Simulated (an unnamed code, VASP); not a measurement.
## Ir in VASP and in the unnamed code

```
Ir
1.0
     2.86143    0.00000    0.00000
    -1.43072    2.47807    0.00000
     0.00000    0.00000    4.46229
Ir
2
Cartesian
  1.4307 0.8260 3.3467
  0.0000 1.6520 1.1156
```

Change from the starting cell: strain +0.040 along x and y, +0.000 along z, atoms carried along.

Alike in both runs: task single point; functional PBEsol; k mesh 18 × 18 × 12; occupations gaussian, width 0.15 eV; no spin polarisation.

```csv
,VASP,unnamed code
version,VASP 6.6.1,unnamed code
potentials or method,"VASP PAW PBE potentials, release 64 (Ir)","scalar-relativistic, plane waves, PAW"
plane-wave cutoff (eV),520,420
valence electrons in the cell,18,34
```

```csv
,VASP,unnamed code,unnamed code less VASP
gap on the k mesh at the Fermi level (eV),none,none,-
pressure (GPa),-31.6,-32.0,-0.41
"traceless stress, the component that is largest in VASP (GPa)",5.36,5.33,-0.023
```

VASP's potentials were made for PBE, not for PBEsol. A gap of «none» marks a metal or a gap that the smearing closes. Both programs put the cell under strong tension, so it lies far from rest at this level. VASP's potentials hold 18 valence electrons a cell and the unnamed code's 34, so a difference there can come from the potentials and not from the codes.

Neither program's run includes spin-orbit coupling. Noted on VASP's run: the cell as given lies far from equilibrium.

Cost of the runs:

|  | VASP | unnamed code |
| --- | --- | --- |
| wall time | not given | 7.6 s |
| run on | 1 core | 1 thread |
| processor | Intel Xeon Platinum 8259CL (Skylake/Cascade Lake) | Arm Neoverse V1 |
| launch command | `mpirun -np 1 vasp_std > vasp.out` | `dft run input.yaml --threads 1 --pin off --max-ram 2560MiB --backend cpu --events-out ev --progress --plain --runs-dir out` |

Each time is that of a single run on a shared host, so it is rough. A time includes anything else that the run computed. The unnamed code was a development build. These times show the scale of the cost.
